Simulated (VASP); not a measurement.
Here is a VASP 6.6.1 calculation.

Contents of INCAR:

```
PREC     = Accurate       # precision mode
ENCUT    = 600            # plane-wave cutoff, eV
EDIFF    = 1E-8           # SCF threshold, eV
ISMEAR   = 0              # smearing method
SIGMA    = 0.01           # smearing width, eV
LREAL    = False          # projectors in reciprocal space
LASPH    = True           # aspherical terms in the spheres
NELM     = 80             # most SCF steps
ALGO     = Normal         # electronic algorithm
ISIF     = 3              # what is computed and relaxed
LWAVE    = False          # write WAVECAR
LCHARG   = False          # write CHGCAR
GGA      = PS             # functional
IBRION   = 6              # ionic algorithm
NFREE    = 2            
POTIM    = 0.015          # step
NSW      = 1              # ionic steps
```

File KPOINTS:

```
Automatic mesh
0
Gamma
  9 9 8
```

Contents of POSCAR:

```
MgO
1.0
    2.9380209000      0.0000000000      0.0000000000
   -1.4690104500      2.5444007400      0.0000000000
    0.0000000000      0.0000000000      2.6796800000
Mg O
1 1
Direct
    0.0000000000      0.0000000000      0.0000000000
    0.3333333300      0.6666666700      0.5000000000
```

Potentials or basis: VASP PAW PBE potentials, release 64 (Mg, O).

Run with:

```bash
$ cat potpaw_PBE.64/Mg/POTCAR potpaw_PBE.64/O/POTCAR > POTCAR
$ mpirun -np 1 vasp_std > vasp.out
```

What does it give for the Voigt bulk modulus?

129 GPa.

What does it give for the highest phonon frequency at Γ, LO-TO splitting left out?

309 cm⁻¹.

Elastic tensor in Voigt notation (GPa, in the Cartesian axes of the cell as first typed):
```
311  78 -35   0   0   0
 78 311 -35   0   0   0
-35 -35 525   0   0   0
  0   0   0  -3   0   0
  0   0   0   0  -3   0
  0   0   0   0   0 116
```

Pressure term: the cell is under a tension of 4.5 GPa (a pressure of −4.5 GPa), the mean of the first three numbers on the first "in kB" line of OUTCAR. VASP's IBRION = 6 tables leave the pressure out of the nine constants of the upper-left block (C11, C12, …, C33). This is a convention, and it matters only for a stressed cell: the moduli and the test of stability need the slopes of stress against strain, which include it. So 4.5 GPa was taken from those nine, and the others, such as C44, are unchanged. That makes C11 311 GPa in place of 315, and the Voigt bulk modulus 129 GPa in place of 134.

Caveat: the cell is under stress, which shifts elastic constants; the elastic tensor has a negative eigenvalue, so either the cell is unstable as it stands or the mesh is too thin; the PAW data sets were made with another functional, which shifts forces and pressure a little.

Cost: the PBEsol elastic-constant run behind this (2 atoms in its input) took 2.1 min of wall time on one MPI rank of Intel Xeon Platinum 8559C (Emerald Rapids). The host was shared, so the time is rough.
